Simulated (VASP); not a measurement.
# Zn4Se3S (Cm) in VASP: further runs

The runs below take Zn4Se3S through single point, with PBEsol.

Everything below comes from runs of VASP 6.6.1. Logs are shortened: lines on timing, memory, paths and dates and some standing lists are left out, and cuts for length are marked.

### Step 1. The cell of the first run

Symmetry: Cm, No. 8, monoclinic system. The conventional cell has a = 13.039 Å, b = 3.932 Å, c = 6.812 Å, α = 90.00°, β = 100.05°, γ = 90.00°. Zn (site symmetry m) has 1 S at 2.32 Å and 3 Se at 2.43 Å within 3.1 Å. Within 3.1 Å of Zn (site symmetry m) lie 2 S at 2.35 Å and 2 Se at 2.44 to 2.45 Å. Within 3.2 Å of Zn (site symmetry m) lie 4 Se at 2.42 to 2.43 Å. Within 3.1 Å of Zn (site symmetry m) lie 1 S at 2.33 Å and 3 Se at 2.44 Å. Within 3.1 Å of S (site symmetry m) lie 4 Zn at 2.32 to 2.35 Å. Se (site symmetry m) has 4 Zn at 2.42 to 2.44 Å within 3.2 Å. Within 3.2 Å of Se (site symmetry m) lie 4 Zn at 2.43 to 2.45 Å. Se (site symmetry m) has 4 Zn at 2.42 to 2.44 Å within 3.2 Å.

### Step 2. Single point, PBEsol

INCAR reads:

```
SYSTEM = Zn4Se3S
  PREC = Accurate
  ENCUT = 520
  EDIFF = 1E-7
  ISMEAR = 0
  SIGMA = 0.1
  LREAL = .FALSE.
  LASPH = .TRUE.
  NELM = 60
  ALGO = Normal
  ISIF = 2
  LWAVE = .FALSE.
  LCHARG = .TRUE.
  GGA = PS
  LELF = .TRUE.
  LVHAR = .TRUE.
  NBANDS = 46
```

KPOINTS reads:

```
regular mesh
0
G
  6 6 4
  0 0 0
```

POSCAR reads:

```
Zn4Se3S
1.0
   -2.7801971425      2.7801971425      0.0000000000
   -2.7802786255     -5.5604757681      2.7781732921
    2.7819042192      2.7819042192      5.5613048481
Zn S Se
4 1 3
Direct
    0.0076584081      0.0153168162      0.0025341724
    0.7454301558      0.4908603116      0.2377674678
    0.4985829263     -0.0028341473      0.4996197648
    0.2484812776      0.4969625552      0.7606143747
    0.1880458688      0.3760917377      0.0631811613
    0.9356082151      0.8712164301      0.3081491653
    0.6876713958      0.3753427915      0.5616824782
    0.4385217525      0.8770435050      0.8164514157
```

Potentials or basis: VASP PAW PBE potentials, release 64 (Zn, S, Se).

Command:

```console
$ cat potpaw_PBE.64/Zn/POTCAR potpaw_PBE.64/S/POTCAR potpaw_PBE.64/Se/POTCAR > POTCAR
$ mpirun -np 1 vasp_std > vasp.out
```

OUTCAR:

```text
SYSTEM = Zn4Se3S
   PREC = Accurate
   ENCUT = 520
   EDIFF = 1E-7
   ISMEAR = 0
   LREAL = .FALSE.
   LASPH = .TRUE.
   NELM = 60
   ISIF = 2
   GGA = PS

 ion  position               nearest neighbor table
   1  0.008  0.015  0.003-   5 2.32   8 2.43   8 2.43   6 2.43
   2  0.745  0.491  0.238-   5 2.35   5 2.35   6 2.44   7 2.45
   3  0.499  0.997  0.500-   8 2.42   6 2.42   6 2.42   7 2.43
   4  0.248  0.497  0.761-   5 2.33   7 2.44   7 2.44   8 2.44
   5  0.188  0.376  0.063-   1 2.32   4 2.33   2 2.35   2 2.35
   6  0.936  0.871  0.308-   3 2.42   3 2.42   1 2.43   2 2.44
   7  0.688  0.375  0.562-   3 2.43   4 2.44   4 2.44   2 2.45
   8  0.439  0.877  0.816-   3 2.42   1 2.43   1 2.43   4 2.44

  LATTYP: Found a base centered monoclinic cell.
 ALAT       =    13.0387635561
 B/A-ratio  =     0.3015464226
 C/A-ratio  =     0.5224576549
 COS(beta)  =    -0.1745705141

  Lattice vectors:

 A1 = (  -5.5604757680,  -2.7802786256,   2.7781732921)
 A2 = (  -2.7802786255,  -5.5604757681,   2.7781732921)
 A3 = (   2.7819042192,   2.7819042192,   5.5613048481)

Analysis of symmetry for initial positions (statically):
=====================================================================
 Subroutine PRICEL returns:
 Original cell was already a primitive cell.

 Routine SETGRP: Setting up the symmetry group for a
 base centered monoclinic supercell.

 Subroutine GETGRP returns: Found  2 space group operations
 (whereof  2 operations were pure point group operations)
 out of a pool of  4 trial point group operations.

The static configuration has the point symmetry C_1h.

Analysis of symmetry for dynamics (positions and initial velocities):
=====================================================================
 Subroutine PRICEL returns:
 Original cell was already a primitive cell.

 Routine SETGRP: Setting up the symmetry group for a
 base centered monoclinic supercell.

 Subroutine GETGRP returns: Found  2 space group operations
 (whereof  2 operations were pure point group operations)
 out of a pool of  4 trial point group operations.

The dynamic configuration has the point symmetry C_1h.

 Subroutine INISYM returns: Found  2 space group operations
 (whereof  2 operations are pure point group operations),
 and found     1 'primitive' translations

----------------------------------------------------------------------------------------

                                     Primitive cell

  volume of cell :     171.9349

  direct lattice vectors                    reciprocal lattice vectors
    -2.780197143  2.780197143  0.000000000    -0.224806669  0.134880054  0.044983549
    -2.780278625 -5.560475768  2.778173292    -0.089926615 -0.089926615  0.089967098
     2.781904219  2.781904219  5.561304848     0.044923220  0.044923220  0.134870472

  length of vectors
     3.931792505  6.809338209  6.812201831     0.265996592  0.155780843  0.149084659

  position of ions in fractional coordinates (direct lattice)
     0.007658408  0.015316816  0.002534172
     0.745430156  0.490860312  0.237767468
     0.498582926  0.997165853  0.499619765
     0.248481278  0.496962555  0.760614375
     0.188045869  0.376091738  0.063181161
     0.935608215  0.871216430  0.308149165
     0.687671396  0.375342792  0.561682478
     0.438521753  0.877043505  0.816451416

  ion indices of the primitive-cell ions
   primitive index   ion index
                 1           1
                 2           2
                 3           3
                 4           4
                 5           5
                 6           6
                 7           7
                 8           8

----------------------------------------------------------------------------------------

 KPOINTS: regular mesh

Automatic generation of k-mesh.
 Grid dimensions read from file:
 generate k-points for:    6    6    4

 Generating k-lattice:

  Cartesian coordinates                     Fractional coordinates (reciprocal lattice)
    -0.037467778  0.022480009  0.007497258     0.166666667  0.000000000  0.000000000
    -0.014987769 -0.014987769  0.014994516     0.000000000  0.166666667  0.000000000
     0.011230805  0.011230805  0.033717618     0.000000000 -0.000000000  0.250000000

  Length of vectors
     0.044332765  0.025963474  0.037271165

  Shift w.r.t. Gamma in fractional coordinates (k-lattice)
     0.000000000  0.000000000  0.000000000

 Subroutine IBZKPT returns following result:
 ===========================================

 Found     47 irreducible k-points:

 Following reciprocal coordinates:
            Coordinates               Weight
  0.000000  0.000000  0.000000      1.000000
  0.166667  0.000000  0.000000      4.000000
  0.333333  0.000000 -0.000000      4.000000
  0.500000  0.000000  0.000000      2.000000
  0.000000  0.166667  0.000000      2.000000
  0.166667  0.166667  0.000000      4.000000
[... 16 lines left out ...]
  0.500000  0.166667  0.250000      4.000000
 -0.333333  0.166667  0.250000      4.000000
 [... further k-points ...]
   k-points           NKPTS =     47   k-points in BZ     NKDIM =     47   number of bands    NBANDS=     46
   number of dos      NEDOS =    301   number of ions     NIONS =      8
   total plane-waves  NPLWV =  87480
   dimension x,y,z NGX =    30 NGY =   54 NGZ =   54
   dimension x,y,z NGXF=    60 NGYF=  108 NGZF=  108
   ions per type =               4   1   3
   NGX,Y,Z   is equivalent  to a cutoff of  12.68, 13.18, 13.18 a.u.
   NGXF,Y,Z  is equivalent  to a cutoff of  25.37, 26.37, 26.36 a.u.
 SYSTEM =  Zn4Se3S
   PREC   = accura    normal or accurate (medium, high low for compatibility)
   ISTART =      0    job   : 0-new  1-cont  2-samecut
   ICHARG =      2    charge: 1-file 2-atom 10-const
   ISPIN  =      1    spin polarized calculation?
   LNONCOLLINEAR =      F non collinear calculations
   LSORBIT =      F    spin-orbit coupling
   LASPH  =      T    aspherical Exc in radial PAW
   ENCUT  =  520.0 eV  38.22 Ry    6.18 a.u.   7.31 12.66 12.67*2*pi/ulx,y,z
   NELM   =     60;   NELMIN=  2; NELMDL= -5     # of ELM steps
   EDIFF  = 0.1E-06   stopping-criterion for ELM
   LREAL  =      F    real-space projection
   EDIFFG = 0.1E-05   stopping-criterion for IOM
   NSW    =      0    number of steps for IOM
   IBRION =     -1    ionic relax: 0-MD 1-quasi-New 2-CG
   NFREE  =      0    steps in history (QN), initial steepest desc. (CG)
   ISIF   =      2    stress and relaxation
   ISYM   =      2    0-nonsym 1-usesym 2-fastsym
   POTIM  = 0.5000    time-step for ionic-motion
   TEBEG  =    0.0;   TEEND  =   0.0 temperature during run
   PSTRESS=    0.0 pullay stress
   NELECT =      72.0000    total number of electrons
   NUPDOWN=      -1.0000    fix difference up-down
   EMIN   =  10.00;   EMAX   =-10.00  energy-range for DOS
   EFERMI =   0.00;   METHOD = LEGACY
   ISMEAR =     0;   SIGMA  =   0.10  broadening in eV -4-tet -1-fermi 0-gaus
   EFERMI_NEDOS =   21; number of points for ismear=-14 and -15
   IALGO  =     38    algorithm
   IMIX   =      4    mixing-type and parameters
     AMIX     =   0.40;   BMIX     =  1.00
     AMIX_MAG =   1.60;   BMIX_MAG =  1.00
  volume/ion in A,a.u.               =      21.49       145.03
  Fermi-wavevector in a.u.,A,eV,Ry     =   1.224798  2.314532 20.410495  1.500129
  Thomas-Fermi vector in A             =   2.359859
   LORBIT       =      0    0 simple, 1 ext, 2 COOP (PROOUT), +10 PAW based schemes
   GGA     = PS    functional components
   LHFCALC =     F    Hartree Fock is set to
   AEXX    =    0.0000 exact exchange contribution
   IVDW    =     0    specifies the selected vdW correction
   LEPSILON=     F    determine dielectric tensor
   LRPA    =     F    only Hartree local field effects (RPA)
 non-spin polarized calculation
 Gauss-broadening in eV      SIGMA  =   0.10
  energy-cutoff  :      520.00
  volume of cell :      171.93
 maximum number of plane-waves:      4660
 NGX is ok and might be reduce to    30

 number of electron      72.0000010 magnetization

 Free energy of the ion-electron system (eV)
  ---------------------------------------------------
  ext. energy  EPLUGINS =         0.00000000
  ---------------------------------------------------
  free energy    TOTEN  =       -27.85318279 eV

  energy without entropy =      -27.85318279  energy(sigma->0) =      -27.85318279

 E-fermi :   2.3181     XC(G=0):  -9.7088

 val. band max:        1.8776316635   @ k =   0.0000   0.0000   0.0000
 cond. band min:       3.2330883251   @ k =   0.0000   0.0000   0.0000
 fundamental gap:      1.3554566616
 Fermi energy:         2.3180820656

 k-point     1 :       0.0000    0.0000    0.0000
  band No.  band energies     occupation
      1     -11.5960      2.00000
      2     -10.7319      2.00000
      3     -10.6058      2.00000
      4     -10.5464      2.00000
      5      -4.8474      2.00000
      6      -4.8444      2.00000
[... 38 lines left out ...]
     45       7.7243      0.00000
     46       8.2350      0.00000

 k-point     2 :       0.1667    0.0000    0.0000
  band No.  band energies     occupation
      1     -11.4543      2.00000
      2     -10.6811      2.00000
      3     -10.5745      2.00000
      4     -10.4961      2.00000
      5      -4.8427      2.00000
      6      -4.8058      2.00000
[... 38 lines left out ...]
     45       8.0526      0.00000
     46       8.2437      0.00000

 k-point     3 :       0.3333    0.0000   -0.0000
  band No.  band energies     occupation
      1     -11.0945      2.00000
      2     -10.5822      2.00000
      3     -10.4942      2.00000
      4     -10.4592      2.00000
      5      -4.8042      2.00000
      6      -4.7724      2.00000
[... 38 lines left out ...]
     45       8.4557      0.00000
     46       8.6333      0.00000

 k-point     4 :       0.5000    0.0000    0.0000
  band No.  band energies     occupation
      1     -10.7470      2.00000
      2     -10.6670      2.00000
      3     -10.4827      2.00000
      4     -10.4304      2.00000
      5      -4.7734      2.00000
      6      -4.7412      2.00000
[... 920 lines left out ...]
     45       8.2140      0.00000
     46       8.5663      0.00000

 k-point    23 :       0.5000    0.1667    0.2500
  band No.  band energies     occupation
      1     -10.7442      2.00000
      2     -10.6526      2.00000
      3     -10.4915      2.00000
      4     -10.4299      2.00000
      5      -4.8103      2.00000
      6      -4.7590      2.00000
[... 38 lines left out ...]
     45       8.6550      0.00000
     46       8.9121      0.00000

 k-point    24 :      -0.3333    0.1667    0.2500
  band No.  band energies     occupation
      1     -11.0660      2.00000
      2     -10.6745      2.00000
      3     -10.4834      2.00000
      4     -10.4028      2.00000
      5      -4.8000      2.00000
      6      -4.7692      2.00000
[... 38 lines left out ...]
     45       8.6715      0.00000
     46       8.7474      0.00000

 [... further k-points ...]

------------------------ aborting loop because EDIFF is reached ----------------------------------------

  FORCE on cell =-STRESS in cart. coord.  units (eV):
  Direction    XX          YY          ZZ          XY          YZ          ZX
  --------------------------------------------------------------------------------------
  -------------------------------------------------------------------------------------
  Total        0.4056075      0.4056075      0.3786873      0.0085374     -0.0220083     -0.0220083
  in kB        3.7796584      3.7796584      3.5288017      0.0795558     -0.2050848     -0.2050850
  external PRESSURE =       3.6960395 kB  Pullay stress =       0.0000000 kB

 VOLUME and BASIS-vectors are now :
 -----------------------------------------------------------------------------
  energy-cutoff  :      520.00
  volume of cell :      171.93
      direct lattice vectors                 reciprocal lattice vectors
    -2.780197143  2.780197143  0.000000000    -0.224806669  0.134880054  0.044983549
    -2.780278625 -5.560475768  2.778173292    -0.089926615 -0.089926615  0.089967098
     2.781904219  2.781904219  5.561304848     0.044923220  0.044923220  0.134870472

 POSITION                                       TOTAL-FORCE (eV/Angst)
 -----------------------------------------------------------------------------------
     -0.05683     -0.05683      0.05665         0.018381      0.018381     -0.032429
     -2.77572      0.00447      2.68599        -0.017134     -0.017134      0.039099
     -2.76866     -2.76866      5.54884         0.018793      0.018793      0.000997
      0.04344      0.04344      5.61066        -0.011673     -0.011673     -0.030974
     -1.39268     -1.39268      1.39622        -0.014786     -0.014786      0.025821
     -4.16616     -1.38596      4.13410         0.009977      0.009977     -0.017806
     -1.39287      1.38732      4.16645         0.000009      0.000009      0.014831
     -1.38631     -1.38631      6.97711        -0.003566     -0.003566      0.000462
 -----------------------------------------------------------------------------------
    total drift:                               -0.000097     -0.000412      0.000244

  FREE ENERGIE OF THE ION-ELECTRON SYSTEM (eV)
  ---------------------------------------------------
  free  energy   TOTEN  =       -27.8531827902 eV

  energy  without entropy=      -27.8531827902  energy(sigma->0) =      -27.85318279
```

Run time: 8.8 min. Hardware: 1 thread of Intel Xeon 8481C, shared host; peak memory 0.49 GiB.

Results:

```
Free energy            : -27.8532 eV
Pressure               : 0.4 GPa
Largest force          : 0.046 eV/Å
Band gap on the k mesh : 1.36 eV
```

Forces on the atoms (eV/Å):
```
Zn   0.018  0.018 -0.032
Zn  -0.017 -0.017  0.039
Zn   0.019  0.019  0.001
Zn  -0.012 -0.012 -0.031
S   -0.015 -0.015  0.026
Se   0.010  0.010 -0.018
Se   0.000  0.000  0.015
Se  -0.004 -0.004  0.000
```

Caveat: the PAW data sets were made with another functional, which shifts forces and pressure a little.

(Continued in part 2 of 2.)
